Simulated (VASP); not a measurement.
# BP (sol) (R3m) in VASP: notebook

The runs below take BP (sol) through single point, with PBEsol.

Program: VASP 6.6.1. These are calculated values, not measurements. Logs are shortened: lines on timing, memory, paths and dates and some standing lists are left out, and cuts for length are marked.

**1. The cell of the first run**

It takes space group R3m (No. 160, trigonal). Conventional cell: a = 3.228 Å, b = 3.228 Å, c = 7.813 Å, α = 90.00°, β = 90.00°, γ = 120.00°. Within 2.6 Å of B (site symmetry 3m) lie 4 P at 1.96 to 1.97 Å. Within 2.6 Å of P (site symmetry 3m) lie 4 B at 1.96 to 1.97 Å.

**2. Single point, PBEsol (strained cell)**

The input, INCAR:

```
  PREC = Accurate
  ENCUT = 500
  EDIFF = 1E-6
  ISMEAR = 0
  SIGMA = 0.02
  LREAL = False
  LASPH = True
  NELM = 120
  ALGO = Normal
  ISIF = 2
  LWAVE = False
  LCHARG = False
  GGA = PS
  NBANDS = 11
  GGA_COMPAT = False
```

The input, KPOINTS:

```
regular mesh
0
Gamma
  9 9 9
```

The input, POSCAR:

```
BP
1.0
   -0.0182084199      2.2645275338      2.2645275338
    2.2645275338     -0.0182084199      2.2645275338
    2.2645275338      2.2645275338     -0.0182084199
B P
1 1
Direct
   -0.0003498356     -0.0003498356     -0.0003498356
    0.2503498356      0.2503498356      0.2503498356
```

Potentials or basis: VASP PAW PBE potentials, release 64 (B, P).

The run is started by

```bash
> cat potpaw_PBE.64/B/POTCAR potpaw_PBE.64/P/POTCAR > POTCAR
> mpirun -np 1 vasp_std > vasp.out
```

OUTCAR:

```text
PREC = Accurate
   ENCUT = 500
   EDIFF = 1E-6
   ISMEAR = 0
   LREAL = False
   LASPH = True
   NELM = 120
   ISIF = 2
   GGA = PS

 ion  position               nearest neighbor table
   1  1.000  1.000  1.000-   2 1.96   2 1.97   2 1.97   2 1.97
   2  0.250  0.250  0.250-   1 1.96   1 1.97   1 1.97   1 1.97

  LATTYP: Found a trigonal (rhomboedric) cell.
 ALAT       =     3.2025773135
 COS(alpha) =     0.4919433824

  Lattice vectors:

 A1 = (  -0.0182084199,   2.2645275338,   2.2645275338)
 A2 = (   2.2645275338,  -0.0182084199,   2.2645275338)
 A3 = (   2.2645275338,   2.2645275338,  -0.0182084199)

Analysis of symmetry for initial positions (statically):
=====================================================================
 Subroutine PRICEL returns:
 Original cell was already a primitive cell.

 Routine SETGRP: Setting up the symmetry group for a
 trigonal (rhombohedral) supercell.

 Subroutine GETGRP returns: Found  6 space group operations
 (whereof  6 operations were pure point group operations)
 out of a pool of 12 trial point group operations.

The static configuration has the point symmetry C_3v.

Analysis of symmetry for dynamics (positions and initial velocities):
=====================================================================
 Subroutine PRICEL returns:
 Original cell was already a primitive cell.

 Routine SETGRP: Setting up the symmetry group for a
 trigonal (rhombohedral) supercell.

 Subroutine GETGRP returns: Found  6 space group operations
 (whereof  6 operations were pure point group operations)
 out of a pool of 12 trial point group operations.

The dynamic configuration has the point symmetry C_3v.

 Subroutine INISYM returns: Found  6 space group operations
 (whereof  6 operations are pure point group operations),
 and found     1 'primitive' translations

----------------------------------------------------------------------------------------

                                     Primitive cell

  volume of cell :      23.5055

  direct lattice vectors                    reciprocal lattice vectors
    -0.018208420  2.264527534  2.264527534    -0.218151252  0.219919563  0.219919563
     2.264527534 -0.018208420  2.264527534     0.219919563 -0.218151252  0.219919563
     2.264527534  2.264527534 -0.018208420     0.219919563  0.219919563 -0.218151252

  length of vectors
     3.202577314  3.202577314  3.202577314     0.379893666  0.379893666  0.379893666

[... 87 lines left out ...]
   ISYM   =      2    0-nonsym 1-usesym 2-fastsym
   POTIM  = 0.5000    time-step for ionic-motion
   TEBEG  =    0.0;   TEEND  =   0.0 temperature during run
   PSTRESS=    0.0 pullay stress
   NELECT =       8.0000    total number of electrons
   NUPDOWN=      -1.0000    fix difference up-down
   EMIN   =  10.00;   EMAX   =-10.00  energy-range for DOS
   EFERMI =   0.00;   METHOD = LEGACY
   ISMEAR =     0;   SIGMA  =   0.02  broadening in eV -4-tet -1-fermi 0-gaus
   EFERMI_NEDOS =   21; number of points for ismear=-14 and -15
   IALGO  =     38    algorithm
   IMIX   =      4    mixing-type and parameters
     AMIX     =   0.40;   BMIX     =  1.00
     AMIX_MAG =   1.60;   BMIX_MAG =  1.00
  volume/ion in A,a.u.               =      11.75        79.31
  Fermi-wavevector in a.u.,A,eV,Ry     =   1.143006  2.159967 17.775492  1.306462
  Thomas-Fermi vector in A             =   2.279702
   LORBIT       =      0    0 simple, 1 ext, 2 COOP (PROOUT), +10 PAW based schemes
   GGA     = PS    functional components
   LHFCALC =     F    Hartree Fock is set to
   AEXX    =    0.0000 exact exchange contribution
   IVDW    =     0    specifies the selected vdW correction
   LEPSILON=     F    determine dielectric tensor
   LRPA    =     F    only Hartree local field effects (RPA)
 non-spin polarized calculation
 Gauss-broadening in eV      SIGMA  =   0.02
  energy-cutoff  :      500.00
  volume of cell :       23.51
 maximum number of plane-waves:       606
   NGX = 11   NGY = 11   NGZ = 11

 number of electron       8.0000000 magnetization

 Free energy of the ion-electron system (eV)
  ---------------------------------------------------
  ext. energy  EPLUGINS =         0.00000000
  ---------------------------------------------------
  free energy    TOTEN  =       -13.66676769 eV

  energy without entropy =      -13.66676769  energy(sigma->0) =      -13.66676769

 E-fermi :   7.5940     XC(G=0): -11.0202

 val. band max:        7.4013412974   @ k =   0.0000   0.0000   0.0000
 cond. band min:       8.4775245488   @ k =   0.4444   0.4444  -0.0000
 fundamental gap:      1.0761832514
 Fermi energy:         7.5939601110

 k-point     1 :       0.0000    0.0000    0.0000
  band No.  band energies     occupation
      1      -8.1101      2.00000
      2       7.3005      2.00000
      3       7.3005      2.00000
      4       7.4013      2.00000
      5      10.6166      0.00000
      6      10.6166      0.00000
      7      10.8061      0.00000
      8      14.5949      0.00000
      9      18.5388      0.00000
     10      19.4391      0.00000
     11      19.4391      0.00000
[... 309 lines left out ...]
 k-point    24 :       0.4444    0.4444   -0.0000
  band No.  band energies     occupation
      1      -3.7753      2.00000
      2      -0.6408      2.00000
      3       3.2140      2.00000
      4       3.3479      2.00000
      5       8.4775      0.00000
      6       9.1407      0.00000
      7      18.9482      0.00000
      8      19.0039      0.00000
      9      22.1997      0.00000
     10      23.7539      0.00000
     11      25.4298      0.00000

 [... further k-points ...]

------------------------ aborting loop because EDIFF is reached ----------------------------------------

  FORCE on cell =-STRESS in cart. coord.  units (eV):
  Direction    XX          YY          ZZ          XY          YZ          ZX
  --------------------------------------------------------------------------------------
  -------------------------------------------------------------------------------------
  Total       -0.4111358     -0.4111358     -0.4111358      0.2147586      0.2147586      0.2147586
  in kB      -28.0237661    -28.0237661    -28.0237661     14.6383375     14.6383375     14.6383375
  external PRESSURE =     -28.0237661 kB  Pullay stress =       0.0000000 kB

 VOLUME and BASIS-vectors are now :
 -----------------------------------------------------------------------------
  energy-cutoff  :      500.00
  volume of cell :       23.51
      direct lattice vectors                 reciprocal lattice vectors
    -0.018208420  2.264527534  2.264527534    -0.218151252  0.219919563  0.219919563
     2.264527534 -0.018208420  2.264527534     0.219919563 -0.218151252  0.219919563
     2.264527534  2.264527534 -0.018208420     0.219919563  0.219919563 -0.218151252

 POSITION                                       TOTAL-FORCE (eV/Angst)
 -----------------------------------------------------------------------------------
      4.50927      4.50927      4.50927        -0.000686     -0.000686     -0.000686
      1.12929      1.12929      1.12929         0.000686      0.000686      0.000686
 -----------------------------------------------------------------------------------
    total drift:                                0.000014      0.000014      0.000014

  FREE ENERGIE OF THE ION-ELECTRON SYSTEM (eV)
  ---------------------------------------------------
  free  energy   TOTEN  =       -13.6667676885 eV

  energy  without entropy=      -13.6667676885  energy(sigma->0) =      -13.66676769
```

stdout:

```text
POSCAR found type information on POSCAR B P
 POSCAR found :  2 types and       2 ions
 scaLAPACK will be used
 -----------------------------------------------------------------------------
|                                                                             |
|                                                                             |
|     You enforced a specific xc type in the INCAR file but a different       |
|     I HOPE YOU KNOW WHAT YOU ARE DOING!                                     |
|                                                                             |
 -----------------------------------------------------------------------------

 LDA part: xc-table for (Slater+PW92), standard interpolation
 POSCAR, INCAR and KPOINTS ok, starting setup
 FFT: planning ... GRIDC
 FFT: planning ... GRID_SOFT
 FFT: planning ... GRID
 WAVECAR not read
 entering main loop
```

Run time: 12 s. Hardware: 1 thread of Intel Xeon Platinum 8375C at 2.90GHz (Ice Lake), shared host; peak memory 0.14 GiB.

What came out:

* Free energy: -13.6668 eV
* Pressure: -2.8 GPa
* Band gap on the k mesh: 1.08 eV, indirect (least direct gap 3.22 eV)

Stress tensor (GPa, compression positive):
```
-2.80  1.46  1.46
 1.46 -2.80  1.46
 1.46  1.46 -2.80
```

Caveat: the cell differs from its parent crystal (strained cell); the PAW data sets were made with another functional, which shifts forces and pressure a little.

**3. Single point, PBEsol**

The input, INCAR:

```
ALGO     = Normal         # electronic algorithm
EDIFF    = 1E-6           # SCF threshold, eV
ENCUT    = 500            # plane-wave cutoff, eV
GGA      = PS             # functional
GGA_COMPAT= F            
ISIF     = 2              # what is computed and relaxed
ISMEAR   = 0              # smearing method
LASPH    = T              # aspherical terms in the spheres
LCHARG   = T              # write CHGCAR
LELF     = T              # ELF
LREAL    = F              # projectors in reciprocal space
LVHAR    = T            
LWAVE    = F              # write WAVECAR
NBANDS   = 11             # bands
NELM     = 120            # most SCF steps
PREC     = Accurate       # precision mode
SIGMA    = 0.01           # smearing width, eV
```

The input, KPOINTS:

```
k-points
0
Gamma
  9 9 9
```

POSCAR is that of step 2.

Potentials or basis: VASP PAW PBE potentials, release 64 (B, P).

The run is started by

```bash
> cat potpaw_PBE.64/B/POTCAR potpaw_PBE.64/P/POTCAR > POTCAR
> mpirun -np 1 vasp_std > vasp.out
```

Wall time 11 s (1 thread of Intel Xeon Platinum 8375C at 2.90GHz (Ice Lake), shared host); peak memory 0.14 GiB.

The run converged. Its results:

| Quantity | Value |
| --- | --- |
| Free energy | -13.6668 eV |
| Pressure | -2.8 GPa |
| Band gap on the k mesh | 1.08 eV, indirect (least direct gap 3.22 eV) |

Stress tensor (GPa, compression positive):
```
-2.80  1.46  1.46
 1.46 -2.80  1.46
 1.46  1.46 -2.80
```

Levels at points of the mesh, in eV from the valence-band top:
```
           k point  band 1  band 2  band 3  band 4  band 5  band 6  band 7  band 8
(0.00, 0.00, 0.00)  -15.51   -0.10   -0.10    0.00    3.22    3.22    3.40    7.19
```

Caveat: the PAW data sets were made with another functional, which shifts forces and pressure a little.

**4. Single point, PBEsol**

The input, INCAR:

```
SYSTEM = BP
PREC     = Accurate       ! precision mode
ENCUT    = 500            ! plane-wave cutoff, eV
EDIFF    = 1E-6           ! SCF threshold, eV
ISMEAR   = 0              ! smearing method
SIGMA    = 0.01           ! smearing width, eV
LREAL    = .FALSE.        ! projectors in reciprocal space
LASPH    = .TRUE.         ! aspherical terms in the spheres
NELM     = 120            ! most SCF steps
ALGO     = Normal         ! electronic algorithm
ISIF     = 2              ! what is computed and relaxed
LWAVE    = .FALSE.        ! write WAVECAR
LCHARG   = .TRUE.         ! write CHGCAR
GGA      = PS             ! functional
LELF     = .TRUE.         ! ELF
LVHAR    = .TRUE.       
NBANDS   = 11             ! bands
GGA_COMPAT= .FALSE.
```

The input, KPOINTS:

```
Automatic mesh
0
G
  9 9 9
  0 0 0
```

POSCAR is that of step 3.

Potentials or basis: VASP PAW PBE potentials, release 64 (B, P).

The run is started by

```bash
> cat potpaw_PBE.64/B/POTCAR potpaw_PBE.64/P/POTCAR > POTCAR
> mpirun -np 1 vasp_std > vasp.out
```

OUTCAR:

```text
SYSTEM = BP
   PREC = Accurate
   ENCUT = 500
   EDIFF = 1E-6
   ISMEAR = 0
   LREAL = .FALSE.
   LASPH = .TRUE.
   NELM = 120
   ISIF = 2
   GGA = PS

 ion  position               nearest neighbor table
   1  1.000  1.000  1.000-   2 1.96   2 1.97   2 1.97   2 1.97
   2  0.250  0.250  0.250-   1 1.96   1 1.97   1 1.97   1 1.97

  LATTYP: Found a trigonal (rhomboedric) cell.
 ALAT       =     3.2025773135
 COS(alpha) =     0.4919433824

  Lattice vectors:

 A1 = (  -0.0182084199,   2.2645275338,   2.2645275338)
 A2 = (   2.2645275338,  -0.0182084199,   2.2645275338)
 A3 = (   2.2645275338,   2.2645275338,  -0.0182084199)

Analysis of symmetry for initial positions (statically):
=====================================================================
 Subroutine PRICEL returns:
 Original cell was already a primitive cell.

 Routine SETGRP: Setting up the symmetry group for a
 trigonal (rhombohedral) supercell.

 Subroutine GETGRP returns: Found  6 space group operations
 (whereof  6 operations were pure point group operations)
 out of a pool of 12 trial point group operations.

[... 172 lines left out ...]
      2       7.3005      2.00000
      3       7.3005      2.00000
      4       7.4013      2.00000
      5      10.6166      0.00000
      6      10.6166      0.00000
      7      10.8061      0.00000
      8      14.5949      0.00000
      9      18.5388      0.00000
     10      19.4391      0.00000
     11      19.4391      0.00000
[... 309 lines left out ...]
 k-point    24 :       0.4444    0.4444   -0.0000
  band No.  band energies     occupation
      1      -3.7753      2.00000
      2      -0.6408      2.00000
      3       3.2140      2.00000
      4       3.3479      2.00000
      5       8.4775      0.00000
      6       9.1407      0.00000
      7      18.9482      0.00000
      8      19.0039      0.00000
      9      22.1997      0.00000
     10      23.7539      0.00000
     11      25.4298      0.00000

 [... further k-points ...]

------------------------ aborting loop because EDIFF is reached ----------------------------------------

  FORCE on cell =-STRESS in cart. coord.  units (eV):
  Direction    XX          YY          ZZ          XY          YZ          ZX
  --------------------------------------------------------------------------------------
  -------------------------------------------------------------------------------------
  Total       -0.4111358     -0.4111358     -0.4111358      0.2147586      0.2147586      0.2147586
  in kB      -28.0237659    -28.0237659    -28.0237659     14.6383372     14.6383372     14.6383372
  external PRESSURE =     -28.0237659 kB  Pullay stress =       0.0000000 kB

 VOLUME and BASIS-vectors are now :
 -----------------------------------------------------------------------------
  energy-cutoff  :      500.00
  volume of cell :       23.51
      direct lattice vectors                 reciprocal lattice vectors
    -0.018208420  2.264527534  2.264527534    -0.218151252  0.219919563  0.219919563
     2.264527534 -0.018208420  2.264527534     0.219919563 -0.218151252  0.219919563
     2.264527534  2.264527534 -0.018208420     0.219919563  0.219919563 -0.218151252

 POSITION                                       TOTAL-FORCE (eV/Angst)
 -----------------------------------------------------------------------------------
      4.50927      4.50927      4.50927        -0.000686     -0.000686     -0.000686
      1.12929      1.12929      1.12929         0.000686      0.000686      0.000686
 -----------------------------------------------------------------------------------
    total drift:                                0.000014      0.000014      0.000014

  FREE ENERGIE OF THE ION-ELECTRON SYSTEM (eV)
  ---------------------------------------------------
  free  energy   TOTEN  =       -13.6667676885 eV

  energy  without entropy=      -13.6667676885  energy(sigma->0) =      -13.66676769
```

OSZICAR:

```text
N       E                     dE             d eps       ncg     rms          rms(c)
DAV:   1     0.831335728568E+01    0.83134E+01   -0.39564E+03  1870   0.640E+02
DAV:   2    -0.137586755212E+02   -0.22072E+02   -0.21068E+02  2494   0.108E+02
DAV:   3    -0.143608528886E+02   -0.60218E+00   -0.60087E+00  2354   0.157E+01
DAV:   4    -0.143631028839E+02   -0.22500E-02   -0.22497E-02  2135   0.114E+00
DAV:   5    -0.143631148562E+02   -0.11972E-04   -0.11972E-04  2330   0.814E-02    0.696E+00
DAV:   6    -0.137731331818E+02    0.58998E+00   -0.12763E+00  2125   0.478E+00    0.372E+00
DAV:   7    -0.136758740438E+02    0.97259E-01   -0.23063E-01  2336   0.236E+00    0.122E+00
DAV:   8    -0.136665653568E+02    0.93087E-02   -0.24932E-02  2232   0.881E-01    0.166E-01
DAV:   9    -0.136667046876E+02   -0.13933E-03   -0.68617E-04  2143   0.179E-01    0.984E-02
DAV:  10    -0.136667635270E+02   -0.58839E-04   -0.10790E-04  2085   0.634E-02    0.209E-02
DAV:  11    -0.136667673283E+02   -0.38013E-05   -0.52287E-06  2367   0.139E-02    0.247E-02
DAV:  12    -0.136667676885E+02   -0.36024E-06   -0.18331E-06  1429   0.625E-03
   1 F= -.13666768E+02 E0= -.13666768E+02  d E =-.266842E-26
```

It took 11 s on 1 thread of Intel Xeon Platinum 8375C at 2.90GHz (Ice Lake), shared host; peak memory 0.14 GiB.

What came out:

* Free energy: -13.6668 eV
* Pressure: -2.8 GPa
* Band gap on the k mesh: 1.08 eV, indirect (least direct gap 3.22 eV)

Stress tensor (GPa, compression positive):
```
-2.80  1.46  1.46
 1.46 -2.80  1.46
 1.46  1.46 -2.80
```

Caveat: the PAW data sets were made with another functional, which shifts forces and pressure a little.
